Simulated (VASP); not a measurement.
# ZnS (F-43m) in VASP: a series of runs, part 2 of 2

VASP 6.6.1.

### 3 Single point, r2SCAN+rVV10

This run uses another cell than the first one, of 19.73 Å³/atom.

POSCAR reads:

```
ZnS
1.0
    0.0000000000      2.7020000000      2.7020000000
    2.7020000000      0.0000000000      2.7020000000
    2.7020000000      2.7020000000      0.0000000000
Zn S
1 1
Direct
    0.2500000000      0.2500000000      0.2500000000
    0.0000000000      0.0000000000      0.0000000000
```

INCAR.step1 reads:

```
PREC = Accurate
ENCUT = 550
ISMEAR = 0
SIGMA = 0.1
LREAL = False
LASPH = True
NELM = 120
NBANDS = 16
GGA = PE
ALGO = Normal
EDIFF = 1E-5
LWAVE = True
LCHARG = False
GGA_COMPAT = False
```

INCAR.step2 reads:

```
PREC = Accurate
ENCUT = 550
EDIFF = 1E-6
ISMEAR = 0
SIGMA = 0.1
LREAL = False
LASPH = True
NELM = 120
ALGO = Normal
ISIF = 2
LWAVE = False
LCHARG = True
METAGGA = R2SCAN
LMIXTAU = True
LUSE_VDW = True
IVDW_NL = 2
BPARAM = 11.95
CPARAM = 0.0093
LELF = True
LVHAR = True
NBANDS = 16
ISTART = 1
GGA_COMPAT = False
```

KPOINTS reads:

```
Automatic mesh
0
Gamma
  6 6 6
```

Potentials or basis: VASP PAW PBE potentials, release 64 (Zn, S).

Launch:

```console
$ cat potpaw_PBE.64/Zn/POTCAR potpaw_PBE.64/S/POTCAR > POTCAR
$ cp INCAR.step1 INCAR
$ mpirun -np 1 vasp_std > vasp.out
$ cp INCAR.step2 INCAR
$ mpirun -np 1 vasp_std > vasp.out
```

OUTCAR:

```text
PREC = Accurate
   ENCUT = 550
   EDIFF = 1E-6
   ISMEAR = 0
   LREAL = False
   LASPH = True
   NELM = 120
   ISIF = 2
   METAGGA = R2SCAN
   IVDW_NL = 2
   BPARAM = 11.95
   ISTART = 1

 ion  position               nearest neighbor table
   1  0.250  0.250  0.250-   2 2.34   2 2.34   2 2.34   2 2.34
   2  0.000  0.000  0.000-   1 2.34   1 2.34   1 2.34   1 2.34

  LATTYP: Found a face centered cubic cell.
 ALAT       =     5.4040000000

  Lattice vectors:

 A1 = (   0.0000000000,   2.7020000000,   2.7020000000)
 A2 = (   2.7020000000,   0.0000000000,   2.7020000000)
 A3 = (   2.7020000000,   2.7020000000,   0.0000000000)

Analysis of symmetry for initial positions (statically):
=====================================================================
 Subroutine PRICEL returns:
 Original cell was already a primitive cell.

 Routine SETGRP: Setting up the symmetry group for a
 face centered cubic supercell.

 Subroutine GETGRP returns: Found 24 space group operations
 (whereof 24 operations were pure point group operations)
 out of a pool of 48 trial point group operations.

The static configuration has the point symmetry T_d .

Analysis of symmetry for dynamics (positions and initial velocities):
=====================================================================
 Subroutine PRICEL returns:
 Original cell was already a primitive cell.

 Routine SETGRP: Setting up the symmetry group for a
 face centered cubic supercell.

 Subroutine GETGRP returns: Found 24 space group operations
 (whereof 24 operations were pure point group operations)
 out of a pool of 48 trial point group operations.

The dynamic configuration has the point symmetry T_d .

 Subroutine INISYM returns: Found 24 space group operations
 (whereof 24 operations are pure point group operations),
 and found     1 'primitive' translations

----------------------------------------------------------------------------------------

                                     Primitive cell

  volume of cell :      39.4535

  direct lattice vectors                    reciprocal lattice vectors
     0.000000000  2.702000000  2.702000000    -0.185048113  0.185048113  0.185048113
     2.702000000  0.000000000  2.702000000     0.185048113 -0.185048113  0.185048113
     2.702000000  2.702000000  0.000000000     0.185048113  0.185048113 -0.185048113

  length of vectors
     3.821205046  3.821205046  3.821205046     0.320512733  0.320512733  0.320512733

  position of ions in fractional coordinates (direct lattice)
     0.250000000  0.250000000  0.250000000
     0.000000000  0.000000000  0.000000000

  ion indices of the primitive-cell ions
   primitive index   ion index
                 1           1
                 2           2

----------------------------------------------------------------------------------------

 KPOINTS: Automatic mesh

Automatic generation of k-mesh.
 Grid dimensions read from file:
 generate k-points for:    6    6    6

 Generating k-lattice:

  Cartesian coordinates                     Fractional coordinates (reciprocal lattice)
    -0.030841352  0.030841352  0.030841352     0.166666667  0.000000000  0.000000000
     0.030841352 -0.030841352  0.030841352     0.000000000  0.166666667  0.000000000
     0.030841352  0.030841352 -0.030841352     0.000000000  0.000000000  0.166666667

  Length of vectors
     0.053418789  0.053418789  0.053418789

  Shift w.r.t. Gamma in fractional coordinates (k-lattice)
     0.000000000  0.000000000  0.000000000

 Subroutine IBZKPT returns following result:
 ===========================================

 Found     16 irreducible k-points:

 Following reciprocal coordinates:
            Coordinates               Weight
  0.000000  0.000000  0.000000      1.000000
  0.166667  0.000000  0.000000      8.000000
  0.333333  0.000000  0.000000      8.000000
  0.500000  0.000000  0.000000      4.000000
  0.166667  0.166667  0.000000      6.000000
  0.333333  0.166667  0.000000     24.000000
[... 8 lines left out ...]
 -0.333333  0.333333  0.166667     24.000000
 -0.333333  0.500000  0.166667     12.000000
   k-points           NKPTS =     16   k-points in BZ     NKDIM =     16   number of bands    NBANDS=     16
   number of dos      NEDOS =    301   number of ions     NIONS =      2
   total plane-waves  NPLWV =  27000
   dimension x,y,z NGX =    30 NGY =   30 NGZ =   30
   dimension x,y,z NGXF=    60 NGYF=   60 NGZF=   60
   ions per type =               1   1
   NGX,Y,Z   is equivalent  to a cutoff of  13.05, 13.05, 13.05 a.u.
   NGXF,Y,Z  is equivalent  to a cutoff of  26.10, 26.10, 26.10 a.u.
 SYSTEM =  unknown system
   PREC   = accura    normal or accurate (medium, high low for compatibility)
   ISTART =      1    job   : 0-new  1-cont  2-samecut
   ICHARG =      0    charge: 1-file 2-atom 10-const
   ISPIN  =      1    spin polarized calculation?
   LNONCOLLINEAR =      F non collinear calculations
   LSORBIT =      F    spin-orbit coupling
   LASPH  =      T    aspherical Exc in radial PAW
   ENCUT  =  550.0 eV  40.42 Ry    6.36 a.u.   7.31  7.31  7.31*2*pi/ulx,y,z
   NELM   =    120;   NELMIN=  2; NELMDL=  0     # of ELM steps
   EDIFF  = 0.1E-05   stopping-criterion for ELM
   LREAL  =      F    real-space projection
   EDIFFG = 0.1E-04   stopping-criterion for IOM
   NSW    =      0    number of steps for IOM
   IBRION =     -1    ionic relax: 0-MD 1-quasi-New 2-CG
   NFREE  =      0    steps in history (QN), initial steepest desc. (CG)
   ISIF   =      2    stress and relaxation
   ISYM   =      2    0-nonsym 1-usesym 2-fastsym
   POTIM  = 0.5000    time-step for ionic-motion
   TEBEG  =    0.0;   TEEND  =   0.0 temperature during run
   PSTRESS=    0.0 pullay stress
   NELECT =      18.0000    total number of electrons
   NUPDOWN=      -1.0000    fix difference up-down
   EMIN   =  10.00;   EMAX   =-10.00  energy-range for DOS
   EFERMI =   0.00;   METHOD = LEGACY
   ISMEAR =     0;   SIGMA  =   0.10  broadening in eV -4-tet -1-fermi 0-gaus
   EFERMI_NEDOS =   21; number of points for ismear=-14 and -15
   IALGO  =     38    algorithm
   IMIX   =      4    mixing-type and parameters
     AMIX     =   0.40;   BMIX     =  1.00
     AMIX_MAG =   1.60;   BMIX_MAG =  1.00
  volume/ion in A,a.u.               =      19.73       133.12
  Fermi-wavevector in a.u.,A,eV,Ry     =   1.260290  2.381602 21.610537  1.588330
  Thomas-Fermi vector in A             =   2.393807
   LORBIT       =      0    0 simple, 1 ext, 2 COOP (PROOUT), +10 PAW based schemes
   METAGGA = R2SCAN    functional components
   LHFCALC =     F    Hartree Fock is set to
   AEXX    =    0.0000 exact exchange contribution
   IVDW_NL    =     2    kernel type
   BPARAM     =11.9500
   IVDW    =     0    specifies the selected vdW correction
   LEPSILON=     F    determine dielectric tensor
   LRPA    =     F    only Hartree local field effects (RPA)
 non-spin polarized calculation
 Gauss-broadening in eV      SIGMA  =   0.10
  energy-cutoff  :      550.00
  volume of cell :       39.45
 maximum number of plane-waves:      1173
 NGX is ok and might be reduce to    30

 number of electron      18.0000017 magnetization

 Free energy of the ion-electron system (eV)
  ---------------------------------------------------
  ext. energy  EPLUGINS =         0.00000000
  ---------------------------------------------------
  free energy    TOTEN  =       -18.35395771 eV

  energy without entropy =      -18.35395771  energy(sigma->0) =      -18.35395771

 E-fermi :   2.2439     XC(G=0): -10.3469

 val. band max:        1.8249069863   @ k =   0.0000   0.0000   0.0000
 cond. band min:       4.4474712023   @ k =   0.0000   0.0000   0.0000
 fundamental gap:      2.6225642160
 Fermi energy:         2.2438749799

 k-point     1 :       0.0000    0.0000    0.0000
  band No.  band energies     occupation
      1     -11.8592      2.00000
      2      -4.6686      2.00000
      3      -4.6686      2.00000
      4      -4.6686      2.00000
      5      -4.1221      2.00000
      6      -4.1221      2.00000
[... 8 lines left out ...]
     15      14.1127      0.00000
     16      14.2707      0.00000
[... 267 lines left out ...]
 k-point    16 :      -0.3333    0.5000    0.1667
  band No.  band energies     occupation
      1     -10.5835      2.00000
      2      -4.5591      2.00000
      3      -4.3532      2.00000
      4      -4.2561      2.00000
      5      -4.0996      2.00000
      6      -3.7715      2.00000
[... 8 lines left out ...]
     15      16.4106      0.00000
     16      17.4170      0.00000

------------------------ aborting loop because EDIFF is reached ----------------------------------------

  FORCE on cell =-STRESS in cart. coord.  units (eV):
  Direction    XX          YY          ZZ          XY          YZ          ZX
  --------------------------------------------------------------------------------------
  -------------------------------------------------------------------------------------
  Total       -0.3580446     -0.3580446     -0.3580446     -0.0000000     -0.0000000      0.0000000
  in kB      -14.5399103    -14.5399103    -14.5399103     -0.0000000     -0.0000000      0.0000000
  external PRESSURE =     -14.5399103 kB  Pullay stress =       0.0000000 kB

 VOLUME and BASIS-vectors are now :
 -----------------------------------------------------------------------------
  energy-cutoff  :      550.00
  volume of cell :       39.45
      direct lattice vectors                 reciprocal lattice vectors
     0.000000000  2.702000000  2.702000000    -0.185048113  0.185048113  0.185048113
     2.702000000  0.000000000  2.702000000     0.185048113 -0.185048113  0.185048113
     2.702000000  2.702000000  0.000000000     0.185048113  0.185048113 -0.185048113

 POSITION                                       TOTAL-FORCE (eV/Angst)
 -----------------------------------------------------------------------------------
      1.35100      1.35100      1.35100        -0.000000     -0.000000     -0.000000
      0.00000      0.00000      0.00000         0.000000      0.000000      0.000000
 -----------------------------------------------------------------------------------
    total drift:                                0.000001      0.000001      0.000001

  FREE ENERGIE OF THE ION-ELECTRON SYSTEM (eV)
  ---------------------------------------------------
  free  energy   TOTEN  =       -18.3539577072 eV

  energy  without entropy=      -18.3539577071  energy(sigma->0) =      -18.35395771
```

Run time: 1.9 min. Hardware: 1 thread of Intel Xeon 8481C, shared host; peak memory 0.29 GiB.

Results:

- Free energy: -18.3540 eV
- Pressure: -1.5 GPa
- Band gap on the k mesh: 2.62 eV

Levels at points of the mesh, in eV from the valence-band top:
```
           k point  band 6  band 7  band 8  band 9  band 10  band 11  band 12  band 13
(0.00, 0.00, 0.00)   -5.95    0.00    0.00    0.00     2.62     6.88     6.88     6.88
(0.50, 0.00, 0.00)   -5.75   -5.42   -0.89   -0.89     3.78     7.36     7.36     9.33
(0.50, 0.50, 0.00)   -5.74   -4.62   -2.29   -2.29     3.65     4.45    11.70    12.80
```

Caveat: the PAW data sets were made with another functional, which shifts forces and pressure a little. r2SCAN opens gaps a little over a GGA but as a rule still falls short of measured ones.

### 4 Single point, r2SCAN+rVV10 (17.60 Å³/atom)

This run uses another cell than the first one, of 17.60 Å³/atom.

POSCAR reads:

```
ZnS
1.0
    0.0000000000      2.6011744680      2.6011744680
    2.6011744680      0.0000000000      2.6011744680
    2.6011744680      2.6011744680      0.0000000000
Zn S
1 1
Direct
    0.2500000000      0.2500000000      0.2500000000
    0.0000000000      0.0000000000      0.0000000000
```

INCAR.step1 reads:

```
SYSTEM = ZnS
PREC = Accurate
ENCUT = 550
ISMEAR = 0
SIGMA = 0.02
LREAL = .FALSE.
LASPH = .TRUE.
NELM = 120
NBANDS = 16
GGA = PE
ALGO = Normal
EDIFF = 1E-5
LWAVE = .TRUE.
LCHARG = .FALSE.
GGA_COMPAT = .FALSE.
```

INCAR.step2 reads:

```
SYSTEM = ZnS
PREC = Accurate
ENCUT = 550
EDIFF = 1E-6
ISMEAR = 0
SIGMA = 0.02
LREAL = .FALSE.
LASPH = .TRUE.
NELM = 120
ALGO = Normal
ISIF = 2
LWAVE = .FALSE.
LCHARG = .TRUE.
METAGGA = R2SCAN
LMIXTAU = .TRUE.
LUSE_VDW = .TRUE.
IVDW_NL = 2
BPARAM = 11.95
CPARAM = 0.0093
LELF = .TRUE.
LVHAR = .TRUE.
NBANDS = 16
ISTART = 1
GGA_COMPAT = .FALSE.
```

KPOINTS reads:

```
Automatic mesh
0
G
  8 8 8
  0 0 0
```

Launch:

```console
$ cat potpaw_PBE.64/Zn/POTCAR potpaw_PBE.64/S/POTCAR > POTCAR
$ cp INCAR.step1 INCAR
$ mpirun -np 1 vasp_std > vasp.out
$ cp INCAR.step2 INCAR
$ mpirun -np 1 vasp_std > vasp.out
```

Run time: 1.9 min. Hardware: 1 thread of Intel Xeon (Emerald Rapids), shared host; peak memory 0.27 GiB.

It converged, with:

```yaml
Free_energy: -18.2637 eV
Pressure: 9.6 GPa
Band_gap_on_the_k_mesh: 3.17 eV
```

Levels at points of the mesh, in eV from the valence-band top:
```csv
k point,band 7,band 8,band 9,band 10,band 11,band 12
"(0.00, 0.00, 0.00)",0.00,0.00,0.00,3.17,6.76,6.76
"(0.50, 0.00, 0.00)",-6.04,-1.07,-1.07,4.00,7.26,7.26
"(0.50, 0.50, 0.00)",-5.10,-2.75,-2.75,3.38,4.37,12.66
```

Caveat: the cell stands under pressure; the PAW data sets were made with another functional, which shifts forces and pressure a little. r2SCAN opens gaps a little over a GGA but as a rule still falls short of measured ones.

### 5 Overview

| cell | k mesh | smearing | gap on the mesh (eV) | pressure (GPa) |
| --- | --- | --- | --- | --- |
| a = 3.719 Å, angles 60.0°, 2 atoms | 8 × 8 × 8 | gaussian 0.02 eV | 3.01 | 5.8 |
| a = 3.821 Å, angles 60.0°, 2 atoms | 6 × 6 × 6 | gaussian 0.1 eV | 2.62 | -1.5 |
| a = 3.679 Å, angles 60.0°, 2 atoms | 8 × 8 × 8 | gaussian 0.02 eV | 3.17 | 9.6 |

Alike in all rows: task single point; level r2SCAN+rVV10; potentials or basis VASP PAW PBE potentials, release 64 (Zn, S); no spin polarisation; cutoff (eV) 550.

Caveats: the PAW data sets were made with another functional, which shifts forces and pressure a little; the cell stands under pressure (at least some runs).

Total energies depend on the potentials used, so only differences within one code and one set of settings carry meaning.
